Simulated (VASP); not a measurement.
# NbP (P2/m) in VASP: single point with LDA

Aim: the single point of NbP with LDA.

Program: VASP 6.6.1. These are calculated values, not measurements. Logs are shortened: lines on timing, memory, paths and dates and some standing lists are left out, and cuts for length are marked.

### 1 The cell of the first run

Symmetry: P2/m, No. 10, monoclinic system. The conventional cell has a = 3.325 Å, b = 3.325 Å, c = 11.399 Å, α = 90.00°, β = 93.34°, γ = 90.00°. Nb (site symmetry m) has 4 P at 2.35 Å within 3.1 Å. Nb (site symmetry m) has 4 P at 2.35 Å and 1 Nb at 3.01 Å within 3.1 Å. P (site symmetry m) has 4 Nb at 2.35 Å and 1 P at 3.01 Å within 3.1 Å. P (site symmetry m) has 4 Nb at 2.35 Å within 3.1 Å.

### 2 Single point, LDA (the part above a cut slid along it)

File INCAR:

```
PREC     = Accurate       # precision mode
ENCUT    = 520            # plane-wave cutoff, eV
EDIFF    = 1E-6           # SCF threshold, eV
ISMEAR   = 0              # smearing method
SIGMA    = 0.15           # smearing width, eV
LREAL    = F              # projectors in reciprocal space
LASPH    = T              # aspherical terms in the spheres
NELM     = 80             # most SCF steps
ALGO     = Fast           # electronic algorithm
ISIF     = 2              # what is computed and relaxed
LWAVE    = F              # write WAVECAR
LCHARG   = T              # write CHGCAR
GGA      = CA             # functional
LELF     = T              # ELF
LVHAR    = T            
NBANDS   = 46             # bands
```

File KPOINTS:

```
regular mesh
0
Gamma
  14 14 4
```

File POSCAR:

```
NbP
1.0
   -3.3250000000      0.0000000000      0.0000000000
    0.0000000000     -3.3250000000      0.0000000000
    0.0000000000     -0.6650000000     11.3800000000
Nb P
4 4
Direct
    0.5000000000      0.4250000000      0.3750000000
    0.0000000000     -0.1750000000      0.8750000000
    0.5000000000     -0.1250000000      0.6250000000
    0.0000000000      0.4750000000      0.1250000000
    0.5000000000      0.3250000000      0.8750000000
    0.0000000000     -0.0750000000      0.3750000000
    0.0000000000      0.3750000000      0.6250000000
    0.5000000000     -0.0250000000      0.1250000000
```

Potentials or basis: VASP PAW LDA potentials, release 64 (Nb_sv, P).

Command:

```sh
> cat potpaw_LDA.64/Nb_sv/POTCAR potpaw_LDA.64/P/POTCAR > POTCAR
> mpirun -np 1 vasp_std > vasp.out
```

OUTCAR:

```text
PREC = Accurate
   ENCUT = 520
   EDIFF = 1E-6
   ISMEAR = 0
   LREAL = F
   LASPH = T
   NELM = 80
   ISIF = 2
   GGA = CA

 ion  position               nearest neighbor table
   1  0.500  0.425  0.375-   6 2.35   6 2.35   6 2.35   6 2.35
   2  0.000  0.825  0.875-   5 2.35   5 2.35   5 2.35   5 2.35   4 3.01
   3  0.500  0.875  0.625-   7 2.35   7 2.35   7 2.35   7 2.35
   4  0.000  0.475  0.125-   8 2.35   8 2.35   8 2.35   8 2.35   2 3.01
   5  0.500  0.325  0.875-   2 2.35   2 2.35   2 2.35   2 2.35
   6  0.000  0.925  0.375-   1 2.35   1 2.35   1 2.35   1 2.35
   7  0.000  0.375  0.625-   3 2.35   3 2.35   3 2.35   3 2.35
   8  0.500  0.975  0.125-   4 2.35   4 2.35   4 2.35   4 2.35

  LATTYP: Found a simple monoclinic cell.
 ALAT       =     3.3250000000
 B/A-ratio  =     1.0000000000
 C/A-ratio  =     3.4283949961
 COS(beta)  =    -0.0583363353

  Lattice vectors:

 A1 = (   0.0000000000,  -3.3250000000,   0.0000000000)
 A2 = (  -3.3250000000,   0.0000000000,   0.0000000000)
 A3 = (   0.0000000000,   0.6650000000, -11.3800000000)

Analysis of symmetry for initial positions (statically):
=====================================================================
 Subroutine PRICEL returns:
 Original cell was already a primitive cell.

 Routine SETGRP: Setting up the symmetry group for a
 simple monoclinic supercell.

 Subroutine GETGRP returns: Found  4 space group operations
 (whereof  2 operations were pure point group operations)
 out of a pool of  4 trial point group operations.

The static configuration has the point symmetry C_1h.
 The point group associated with its full space group is C_2h.

Analysis of symmetry for dynamics (positions and initial velocities):
=====================================================================
 Subroutine PRICEL returns:
 Original cell was already a primitive cell.

 Routine SETGRP: Setting up the symmetry group for a
 simple monoclinic supercell.

 Subroutine GETGRP returns: Found  4 space group operations
 (whereof  2 operations were pure point group operations)
 out of a pool of  4 trial point group operations.

The dynamic configuration has the point symmetry C_1h.
 The point group associated with its full space group is C_2h.

 Subroutine INISYM returns: Found  4 space group operations
 (whereof  2 operations are pure point group operations),
 and found     1 'primitive' translations

----------------------------------------------------------------------------------------

                                     Primitive cell

  volume of cell :     125.8130

  direct lattice vectors                    reciprocal lattice vectors
    -3.325000000  0.000000000  0.000000000    -0.300751880  0.000000000  0.000000000
     0.000000000 -3.325000000  0.000000000     0.000000000 -0.300751880 -0.017574692
     0.000000000 -0.665000000 11.380000000     0.000000000  0.000000000  0.087873462

  length of vectors
     3.325000000  3.325000000 11.399413362     0.300751880  0.301264938  0.087873462

  position of ions in fractional coordinates (direct lattice)
     0.500000000  0.425000000  0.375000000
     0.000000000  0.825000000  0.875000000
     0.500000000  0.875000000  0.625000000
     0.000000000  0.475000000  0.125000000
     0.500000000  0.325000000  0.875000000
     0.000000000  0.925000000  0.375000000
     0.000000000  0.375000000  0.625000000
     0.500000000  0.975000000  0.125000000

  ion indices of the primitive-cell ions
   primitive index   ion index
                 1           1
                 2           2
                 3           3
                 4           4
                 5           5
                 6           6
                 7           7
                 8           8

----------------------------------------------------------------------------------------

 KPOINTS: regular mesh

Automatic generation of k-mesh.
 Grid dimensions read from file:
 generate k-points for:   14   14    4

 Generating k-lattice:

  Cartesian coordinates                     Fractional coordinates (reciprocal lattice)
    -0.021482277  0.000000000  0.000000000     0.071428571  0.000000000  0.000000000
     0.000000000 -0.021482277 -0.001255335     0.000000000  0.071428571 -0.000000000
     0.000000000  0.000000000  0.021968366     0.000000000  0.000000000  0.250000000

  Length of vectors
     0.021482277  0.021518924  0.021968366

  Shift w.r.t. Gamma in fractional coordinates (k-lattice)
     0.000000000  0.000000000  0.000000000

 Subroutine IBZKPT returns following result:
 ===========================================

 Found    240 irreducible k-points:

 Following reciprocal coordinates:
            Coordinates               Weight
  0.000000  0.000000  0.000000      1.000000
  0.071429  0.000000  0.000000      2.000000
  0.142857  0.000000  0.000000      2.000000
  0.214286  0.000000  0.000000      2.000000
  0.285714  0.000000  0.000000      2.000000
  0.357143  0.000000  0.000000      2.000000
[... 16 lines left out ...]
  0.428571  0.142857  0.000000      4.000000
  0.500000  0.142857  0.000000      2.000000
 [... further k-points ...]
   k-points           NKPTS =    240   k-points in BZ     NKDIM =    240   number of bands    NBANDS=     46
   number of dos      NEDOS =    301   number of ions     NIONS =      8
   total plane-waves  NPLWV =  70560
   dimension x,y,z NGX =    28 NGY =   28 NGZ =   90
   dimension x,y,z NGXF=    56 NGYF=   56 NGZF=  180
   ions per type =               4   4
   NGX,Y,Z   is equivalent  to a cutoff of  14.00, 14.00, 13.13 a.u.
   NGXF,Y,Z  is equivalent  to a cutoff of  28.00, 28.00, 26.25 a.u.
 SYSTEM =  unknown system
   PREC   = accura    normal or accurate (medium, high low for compatibility)
   ISTART =      0    job   : 0-new  1-cont  2-samecut
   ICHARG =      2    charge: 1-file 2-atom 10-const
   ISPIN  =      1    spin polarized calculation?
   LNONCOLLINEAR =      F non collinear calculations
   LSORBIT =      F    spin-orbit coupling
   LASPH  =      T    aspherical Exc in radial PAW
   ENCUT  =  520.0 eV  38.22 Ry    6.18 a.u.   6.18  6.18 21.20*2*pi/ulx,y,z
   NELM   =     80;   NELMIN=  2; NELMDL= -5     # of ELM steps
   EDIFF  = 0.1E-05   stopping-criterion for ELM
   LREAL  =      F    real-space projection
   EDIFFG = 0.1E-04   stopping-criterion for IOM
   NSW    =      0    number of steps for IOM
   IBRION =     -1    ionic relax: 0-MD 1-quasi-New 2-CG
   NFREE  =      0    steps in history (QN), initial steepest desc. (CG)
   ISIF   =      2    stress and relaxation
   ISYM   =      2    0-nonsym 1-usesym 2-fastsym
   POTIM  = 0.5000    time-step for ionic-motion
   TEBEG  =    0.0;   TEEND  =   0.0 temperature during run
   PSTRESS=    0.0 pullay stress
   NELECT =      72.0000    total number of electrons
   NUPDOWN=      -1.0000    fix difference up-down
   EMIN   =  10.00;   EMAX   =-10.00  energy-range for DOS
   EFERMI =   0.00;   METHOD = LEGACY
   ISMEAR =     0;   SIGMA  =   0.15  broadening in eV -4-tet -1-fermi 0-gaus
   EFERMI_NEDOS =   21; number of points for ismear=-14 and -15
   IALGO  =     68    algorithm
   IMIX   =      4    mixing-type and parameters
     AMIX     =   0.40;   BMIX     =  1.00
     AMIX_MAG =   1.60;   BMIX_MAG =  1.00
  volume/ion in A,a.u.               =      15.73       106.13
  Fermi-wavevector in a.u.,A,eV,Ry     =   1.359181  2.568479 25.135018  1.847372
  Thomas-Fermi vector in A             =   2.485950
   LORBIT       =      0    0 simple, 1 ext, 2 COOP (PROOUT), +10 PAW based schemes
   GGA     = CA    functional components
   LHFCALC =     F    Hartree Fock is set to
   AEXX    =    0.0000 exact exchange contribution
   IVDW    =     0    specifies the selected vdW correction
   LEPSILON=     F    determine dielectric tensor
   LRPA    =     F    only Hartree local field effects (RPA)
 non-spin polarized calculation
 RMM-DIIS sequential band-by-band and
 Gauss-broadening in eV      SIGMA  =   0.15
  energy-cutoff  :      520.00
  volume of cell :      125.81
 maximum number of plane-waves:      3416
 NGX is ok and might be reduce to    28

 number of electron      72.0000003 magnetization

 Free energy of the ion-electron system (eV)
  ---------------------------------------------------
  ext. energy  EPLUGINS =         0.00000000
  ---------------------------------------------------
  free energy    TOTEN  =       -71.47067236 eV

  energy without entropy =      -71.41863333  energy(sigma->0) =      -71.44465284

 E-fermi :  11.1379     XC(G=0): -12.2201

 val. band max:       11.1370621683   @ k =   0.0714   0.0714   0.0000
 cond. band min:      11.1382929752   @ k =   0.0714   0.0714   0.5000
 fundamental gap:      0.0012308069
 Fermi energy:        11.1379111766

 k-point     1 :       0.0000    0.0000    0.0000
  band No.  band energies     occupation
      1     -43.6074      2.00000
      2     -43.5777      2.00000
      3     -43.5749      2.00000
      4     -43.5531      2.00000
      5     -19.9785      2.00000
      6     -19.9752      2.00000
[... 38 lines left out ...]
     45      12.4066      0.00000
     46      12.4835      0.00000

 k-point     2 :       0.0714    0.0000    0.0000
  band No.  band energies     occupation
      1     -43.6061      2.00000
      2     -43.5763      2.00000
      3     -43.5739      2.00000
      4     -43.5522      2.00000
      5     -19.9840      2.00000
      6     -19.9765      2.00000
[... 38 lines left out ...]
     45      12.6079      0.00000
     46      12.8404      0.00000

 k-point     3 :       0.1429    0.0000    0.0000
  band No.  band energies     occupation
      1     -43.6024      2.00000
      2     -43.5726      2.00000
      3     -43.5711      2.00000
      4     -43.5496      2.00000
      5     -20.0344      2.00000
      6     -19.9999      2.00000
[... 1018 lines left out ...]
     45      14.4234      0.00000
     46      14.7720      0.00000

 k-point    24 :       0.5000    0.1429    0.0000
  band No.  band energies     occupation
      1     -43.5763      2.00000
      2     -43.5501      2.00000
      3     -43.5462      2.00000
      4     -43.5326      2.00000
      5     -20.2882      2.00000
      6     -20.2846      2.00000
[... 38 lines left out ...]
     45      14.7326      0.00000
     46      14.8599      0.00000

 [... further k-points ...]

------------------------ aborting loop because EDIFF is reached ----------------------------------------

  FORCE on cell =-STRESS in cart. coord.  units (eV):
  Direction    XX          YY          ZZ          XY          YZ          ZX
  --------------------------------------------------------------------------------------
  -------------------------------------------------------------------------------------
  Total       19.1676840     18.9375576    -11.1622925      0.0000000      2.1104086      0.0000000
  in kB      244.0926272    241.1620615   -142.1472358      0.0000000     26.8751912      0.0000000
  external PRESSURE =     114.3691510 kB  Pullay stress =       0.0000000 kB

 VOLUME and BASIS-vectors are now :
 -----------------------------------------------------------------------------
  energy-cutoff  :      520.00
  volume of cell :      125.81
      direct lattice vectors                 reciprocal lattice vectors
    -3.325000000  0.000000000  0.000000000    -0.300751880  0.000000000  0.000000000
     0.000000000 -3.325000000  0.000000000     0.000000000 -0.300751880 -0.017574692
     0.000000000 -0.665000000 11.380000000     0.000000000  0.000000000  0.087873462

 POSITION                                       TOTAL-FORCE (eV/Angst)
 -----------------------------------------------------------------------------------
     -1.66250     -1.66250      4.26750         0.000000     -0.006375      0.049541
      0.00000     -3.32500      9.95750         0.000000     -0.647033     -0.301194
     -1.66250     -3.32500      7.11250         0.000000      0.006375     -0.049541
      0.00000     -1.66250      1.42250         0.000000      0.647033      0.301194
     -1.66250     -1.66250      9.95750         0.000000     -0.233637     -0.154781
      0.00000     -3.32500      4.26750         0.000000      0.037587      0.022022
      0.00000     -1.66250      7.11250         0.000000     -0.037587     -0.022022
     -1.66250     -3.32500      1.42250         0.000000      0.233637      0.154781
 -----------------------------------------------------------------------------------
    total drift:                               -0.000000      0.000002      0.000002

  FREE ENERGIE OF THE ION-ELECTRON SYSTEM (eV)
  ---------------------------------------------------
  free  energy   TOTEN  =       -71.4706723570 eV

  energy  without entropy=      -71.4186333289  energy(sigma->0) =      -71.44465284
```

It took 89 min on 1 thread of Oxide Virtual Turin-like, shared host; peak memory 0.91 GiB.

What came out:

* Free energy: -71.4707 eV
* Pressure: 11.4 GPa
* Largest force: 0.714 eV/Å
* Band gap on the k mesh: zero (bands 36 and 37 overlap by 1.57 eV)

Forces on the atoms (eV/Å):
```
Nb   0.000 -0.006  0.050
Nb   0.000 -0.647 -0.301
Nb   0.000  0.006 -0.050
Nb   0.000  0.647  0.301
P    0.000 -0.234 -0.155
P    0.000  0.038  0.022
P    0.000 -0.038 -0.022
P    0.000  0.234  0.155
```

Caveat: the cell differs from its parent crystal (the part above a cut slid along it); the stress differs along the axes, from -14 to 24 GPa.
